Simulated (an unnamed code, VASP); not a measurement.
# Y2Si3O: VASP beside the unnamed code

File INCAR:

```
SYSTEM = Y2Si3O
PREC = Accurate
ENCUT = 520
EDIFF = 1E-7
ISMEAR = 0
SIGMA = 0.1
LREAL = .FALSE.
LASPH = .TRUE.
NELM = 150
ALGO = Normal
ISIF = 2
LWAVE = .FALSE.
LCHARG = .TRUE.
ISPIN = 2
MAGMOM = 0 0 0 0 0 1
LORBIT = 11
LMAXMIX = 4
GGA = PE
LELF = .TRUE.
LVHAR = .TRUE.
NBANDS = 33
```

The input KPOINTS:

```
regular mesh
0
G
  6 6 2
  0 0 0
```

Contents of POSCAR:

```
Y2Si3O
1.0
    4.3509729176     -1.7315648023      0.0000000000
    4.3509729176      1.7315648023      0.0000000000
   -0.6757163128      0.0000000000      7.6063278652
Y Si O
2 3 1
Direct
    0.4385478509      0.4385478509      0.7922518908
    0.5614521491      0.5614521491      0.2077481092
    0.2918528648      0.2918528648      0.4012916004
    0.7081471352      0.7081471352      0.5987083996
    0.0000000000      0.0000000000      0.5000000000
    0.0000000000      0.0000000000      0.0000000000
```

Input for the unnamed code:

```yaml
crystal:
  lattice:
    - [4.3509729176, -1.7315648023, 0.0]
    - [4.3509729176, 1.7315648023, 0.0]
    - [-0.6757163128, 0.0, 7.6063278652]
  atoms:
    - { symbol: "Y", position: [0.4385478509, 0.4385478509, 0.7922518908] }
    - { symbol: "Y", position: [0.5614521491, 0.5614521491, 0.2077481092] }
    - { symbol: Si, position: [0.2918528648, 0.2918528648, 0.4012916004] }
    - { symbol: Si, position: [0.7081471352, 0.7081471352, 0.5987083996] }
    - { symbol: Si, position: [0.0, 0.0, 0.5] }
    - { symbol: O, position: [0.0, 0.0, 0.0], spin: 1.0 }
basis:
  ecutwfc: 420
kpoints:
  mp_grid: { grid: [6, 6, 2] }
hamiltonian:
  xc: pbe
scf:
  occupations: { method: gaussian, width: 0.1 }
  lower_state_search: "off"
output:
  forces: true
  stress: true
  eigenvalues: true
  populations: true
magnetization:
  spin_polarized: true
```

Change from the starting cell: the structure that the rattled cell fell into.

Alike in both runs: task single point; functional PBE; k mesh 6 × 6 × 2; occupations gaussian, width 0.1 eV; collinear spin.

```csv
,VASP,unnamed code
version,VASP 6.6.1,unnamed code
potentials or method,"VASP PAW PBE potentials, release 64 (Y_sv, Si, O)","scalar-relativistic, plane waves, PAW"
plane-wave cutoff (eV),520,420
valence electrons in the cell,40,40
```

```tsv
	VASP	unnamed code	unnamed code less VASP
gap on the k mesh at the Fermi level (eV)	none	none	-
pressure (GPa)	1.3	1.4	+0.08
traceless stress, the component that is largest in VASP (GPa)	2.01	2.02	+0.010
rms of the force components (eV/Å)	0.024	0.021	-0.0030
net moment per atom (μB)	0.00	0.00	0.000
```

Atom by atom the forces differ by 0.003 eV/Å (rms over components). A gap of «none» marks a metal or a gap that the smearing closes. The unnamed code's warnings: seeded moment not kept.

The k mesh is coarse, so the values compare programs but aren't converged.

How long it took:

- unnamed code: 13 s of wall time on 1 thread of an Intel Xeon Platinum 8488C (Sapphire Rapids), started by `dft run input.yaml --threads 1 --pin off --max-ram 2560MiB --backend cpu --events-out ev --progress --plain --runs-dir out`.

Each time is that of a single run on a host shared with other jobs, which can slow it. A time includes anything else that the run computed. The unnamed code was a development build. These times show the scale of the cost.
